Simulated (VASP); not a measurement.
The system is Hg.

```
Hg
1.0
     3.09361    0.00000    0.00000
     0.00000    3.09361    0.00000
     0.00000    0.00000    3.09361
Hg
1
Direct
  0.00000 0.00000 0.00000
```

Base run:

| Item | Value |
| --- | --- |
| Program | VASP 6.6.1 |
| Functional | PBEsol |
| Potentials or basis | VASP PAW PBE potentials, release 64 (Hg) |
| Cutoff | 520 eV |
| k mesh | 12 × 12 × 12 |
| Occupations | fermi-dirac, width 0.05 eV |
| Spin | no spin polarisation |

Its results: band gap on the k mesh zero (bands 6 and 7 overlap by 5.13 eV); pressure -3.2 GPa.

Task: The run is repeated on the same cell with these changes: functional from PBEsol to PBE. What comes out?

Result: Band gap on the k mesh zero (bands 6 and 7 overlap by 5.07 eV); pressure 0.1 GPa.

PBE binds less tightly than PBEsol, so the same cell stands under more pressure.

Caveats: spin-orbit coupling is left out, which moves the levels of the heavy elements; the cell stands under tension (at least some runs); the PAW data sets were made with another functional, which shifts forces and pressure a little (at least some runs).

Run times: of two timed runs behind this, the shorter needed 5.6 s of wall time and the longer 6.1 s, on one MPI rank of Intel Xeon 6975P-C (Granite Rapids). Launch command: `mpirun -np 1 vasp_std > vasp.out`. The hosts were shared, so the times are rough.
